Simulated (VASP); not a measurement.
Write the native input for VASP 6.6.1 that does the following.

| Property | Result |
| --- | --- |
| Task | single point |
| Functional | LDA |
| Potentials or basis | VASP PAW LDA potentials, release 64 (Pt) |
| Cutoff | 520 eV |
| k mesh | 22 × 22 × 22 |
| Occupations | gaussian, width 0.15 eV |
| Spin | no spin polarisation |
| Dipole correction | no |
| Further INCAR settings | ALGO = Fast; EDIFF = 1e-07; NBANDS = 11 |

The structure of Pt lies in POSCAR:

```
Pt
1.0
   -2.1138846815      1.5640355995      1.5640355995
    1.5640355995     -2.1138846815      1.5640355995
    1.5640355995      1.5640355995     -2.1138846815
Pt
1
Direct
    0.0000000000      0.0000000000      0.0000000000
```

These files were run (other wordings do the same):

INCAR

```
SYSTEM = Pt
ALGO = Fast
EDIFF = 1E-7
ENCUT = 520
ISIF = 2
ISMEAR = 0
LASPH = .TRUE.
LCHARG = .FALSE.
LREAL = .FALSE.
LWAVE = .FALSE.
NBANDS = 11
NELM = 60
PREC = Accurate
SIGMA = 0.15
```

KPOINTS

```
k-points
0
G
  22 22 22
  0 0 0
```

Potentials or basis: VASP PAW LDA potentials, release 64 (Pt).

Launch:

```bash
$ cat potpaw_LDA.64/Pt/POTCAR > POTCAR
$ mpirun -np 1 vasp_std > vasp.out
```

Results of the run:

```json
{
 "Pressure": "260.7 GPa",
 "Band gap on the k mesh": "zero (bands 5 and 6 overlap by 9.02 eV)"
}
```

Caveat: atoms lie so close that the PAW spheres overlap strongly, which falsifies energies and pressures; the cell stands under pressure; spin-orbit coupling is left out, which moves the levels of the heavy elements.

It took 2.7 min on 1 thread of Intel(R) Xeon(R) Platinum 8375C CPU @ 2.90GHz (Ice Lake), with other jobs on the host, peak memory 0.27 GiB.
